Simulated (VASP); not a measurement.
Input of a VASP 6.6.1 run:

INCAR

```
SYSTEM = K
ALGO = Normal
EDIFF = 1E-7
EDIFFG = -0.01
ENCUT = 500
GGA = PE
GGA_COMPAT = .False.
IBRION = 2
ISIF = 3
ISMEAR = 1
LASPH = .True.
LCHARG = .False.
LREAL = .False.
LWAVE = .False.
NELM = 120
NELMIN = 4
NSW = 80
PREC = Accurate
SIGMA = 0.02
```

File KPOINTS:

```
k-points
0
Gamma
  6 6 6
  0 0 0
```

The input POSCAR:

```
K
1.0
   -2.6125000000      2.6125000000      2.6125000000
    2.6125000000     -2.6125000000      2.6125000000
    2.6125000000      2.6125000000     -2.6125000000
K
1
Direct
    0.0000000000      0.0000000000      0.0000000000
```

Potentials or basis: VASP PAW PBE potentials, release 64 (K_sv).

Launch:

```bash
$ cat potpaw_PBE.64/K_sv/POTCAR > POTCAR
$ mpirun -np 1 vasp_std > vasp.out
```

(1) Predict the space group after relaxing (to 0.1 Å).

(2) Estimate the relaxed volume.

(3) Predict the relaxed cell.

Answers

(1) Im-3m (No. 229).

(2) 74.03 Å³/atom.

(3) a = 4.582 Å, b = 4.582 Å, c = 4.582 Å, α = 109.47°, β = 109.47°, γ = 109.47°.

The PBE cell relaxation behind this took 19 s (wall time) on one MPI rank of Intel Xeon 8481C. The host was shared, so the time is rough.
